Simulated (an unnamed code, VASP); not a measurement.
## Ta2C: VASP beside the unnamed code

```
Ta C
1.0
     3.23457    0.00000    0.00000
    -1.61729    2.80122    0.00000
     0.00000    0.00000    4.54692
Ta C
2 1
Direct
  0.33333 0.66667 0.25356
  0.66667 0.33333 0.74644
  0.00000 0.00000 0.00000
```

Change from the starting cell: strain +0.040 along x and y, -0.080 along z, atoms carried along.

Alike in both runs: task single point; functional r2SCAN; k mesh 18 × 18 × 10; occupations gaussian, width 0.15 eV; no spin polarisation.

|  | VASP | unnamed code |
| --- | --- | --- |
| version | VASP 6.6.1 | unnamed code |
| potentials or method | VASP PAW PBE potentials, release 64 (Ta_pv, C) | scalar-relativistic, plane waves, PAW |
| plane-wave cutoff (eV) | 520 | 500 |
| valence electrons in the cell | 26 | 30 |

```tsv
	VASP	unnamed code	unnamed code less VASP
gap on the k mesh at the Fermi level (eV)	none	none	-
pressure (GPa)	4.9	4.0	-0.88
traceless stress, the component that is largest in VASP (GPa)	29.31	29.41	+0.106
rms of the force components (eV/Å)	0.016	0.043	+0.0272
```

VASP's potentials were made for PBE, not for r2SCAN. Atom by atom the forces differ by 0.027 eV/Å (rms over components). A gap of «none» marks a metal or a gap that the smearing closes. VASP's potentials hold 26 valence electrons a cell and the unnamed code's 30, so a difference there can come from the potentials and not from the codes.

Spin-orbit coupling is off throughout.

How long it took:

|  | VASP | unnamed code |
| --- | --- | --- |
| wall time | not given | 12 s |
| run on | 1 core | 2 threads |
| processor | Intel Xeon 8259CL | AMD EPYC 7R43 (Zen 3) |
| launch command | `mpirun -np 1 vasp_std > vasp.out` | `dft run input.yaml --threads 2 --pin off --max-ram 5120MiB --backend cpu --events-out ev --progress --plain --runs-dir out` |

Each run was timed once on a host shared with other jobs, which can slow it. A run may also have computed things that aren't shown. The unnamed code was a development build.
